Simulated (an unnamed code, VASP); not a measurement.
CaF2 in VASP and in the unnamed code

```xyz
3
Lattice="0.0000 2.7552 2.8654 2.7552 0.0000 2.8654 2.7552 2.7552 0.0000" Properties=species:S:1:pos:R:3 pbc="T T T"
Ca    0.0000    0.0000    0.0000
F     1.3776    1.3776    1.4327
F     4.1328    4.1328    4.2981
```

Change from the starting cell: strain +0.0400 x Voigt [0, 0, 1, 0, 0, 0], atoms carried along.

Alike in both runs: task single point; functional PBE; k mesh 8 × 8 × 8; occupations gaussian, width 0.05 eV; no spin polarisation.

|  | VASP | unnamed code |
| --- | --- | --- |
| version | VASP 6.6.1 | unnamed code |
| potentials or method | VASP PAW PBE potentials, release 64 (Ca_sv, F), cutoff 600 eV | scalar-relativistic, plane waves, PAW |
| valence electrons in the cell | 24 | 24 |

VASP gave:

* gap on the k mesh at the Fermi level (eV): 6.80
* least direct gap on the mesh (eV): 7.03
* pressure (GPa): -2.6
* traceless stress, the component that is largest in VASP (GPa): -2.88

Problem. What did the unnamed code give for the same quantities?

Solution. gap on the k mesh at the Fermi level (eV): 6.82; least direct gap on the mesh (eV): 7.05; pressure (GPa): -2.8; traceless stress, the component that is largest in VASP (GPa): -2.91.

Time and hardware:

- unnamed code: 2.3 s of wall time on 1 thread of an AMD EPYC 7R43 (Zen 3), started by `dft run input.yaml --threads 1 --pin off --max-ram 2560MiB --backend cpu --events-out ev --progress --plain --runs-dir out`.

Each time is that of a single run on a shared host, so it is rough. A run may also have computed things that aren't shown. The unnamed code was a development build. These times show the scale of the cost.
